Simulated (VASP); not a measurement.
A run of VASP 6.6.1 is set up as follows.

The input POSCAR:

```
Mg2Ga8Fe
1.0
    4.0484760000      0.0000000000      0.0000000000
    0.0000000000      4.0484760000      0.0000000000
    0.0000000000      0.0000000000     10.6017780000
Fe Ga Mg
1 8 2
Direct
    0.0000000000      0.0000000000      0.0000000000
    0.0000000000      0.5000000000      0.1085000000
    0.5000000000      0.0000000000      0.1085000000
    0.0000000000      0.5000000000      0.8915000000
    0.5000000000      0.0000000000      0.8915000000
    0.5000000000      0.5000000000      0.2830000000
    0.5000000000      0.5000000000      0.7170000000
    0.0000000000      0.5000000000      0.5000000000
    0.5000000000      0.0000000000      0.5000000000
    0.0000000000      0.0000000000      0.3150000000
    0.0000000000      0.0000000000      0.6850000000
```

The input INCAR.step1:

```
PREC = Accurate
ENCUT = 520
ISMEAR = -1
SIGMA = 0.1
LREAL = False
LASPH = True
NELM = 80
NBANDS = 69
GGA = PE
ALGO = Normal
EDIFF = 1E-4
LWAVE = True
LCHARG = False
KPAR = 2
```

INCAR.step2

```
PREC = Accurate
ENCUT = 520
EDIFF = 1E-7
ISMEAR = -1
SIGMA = 0.1
LREAL = False
LASPH = True
NELM = 80
ALGO = Normal
ISIF = 2
LWAVE = False
LCHARG = False
METAGGA = R2SCAN
LMIXTAU = True
NBANDS = 69
ISTART = 1
KPAR = 2
```

Contents of KPOINTS:

```
regular mesh
0
Gamma
  8 8 4
```

Potentials or basis: VASP PAW PBE potentials, release 64 (Fe, Ga_d, Mg).

Launch:

```console
$ cat potpaw_PBE.64/Fe/POTCAR potpaw_PBE.64/Ga_d/POTCAR potpaw_PBE.64/Mg/POTCAR > POTCAR
$ cp INCAR.step1 INCAR
$ mpirun -np 2 vasp_std > vasp.out
$ cp INCAR.step2 INCAR
$ mpirun -np 2 vasp_std > vasp.out
```

Problem. Predict the largest force.

Solution. 2.226 eV/Å.

Problem. What does it give for the pressure?

Solution. 8.7 GPa.

Stress tensor (GPa, compression positive):
```
 6.95  0.00  0.00
 0.00  6.95  0.00
 0.00  0.00 12.17
```

Caveat: the stress differs along the axes, from 7 to 12 GPa; the PAW data sets were made with another functional, which shifts forces and pressure a little; the run has no spin polarisation. Spin polarisation is off, so any magnetic state and its effect on volume and gap are missing.

The r2SCAN single point behind this (11 atoms in its input) took 15 min (wall time) on 2 MPI ranks of Intel Xeon Platinum 8488C (Sapphire Rapids). The host was shared with other jobs, which can slow a run.
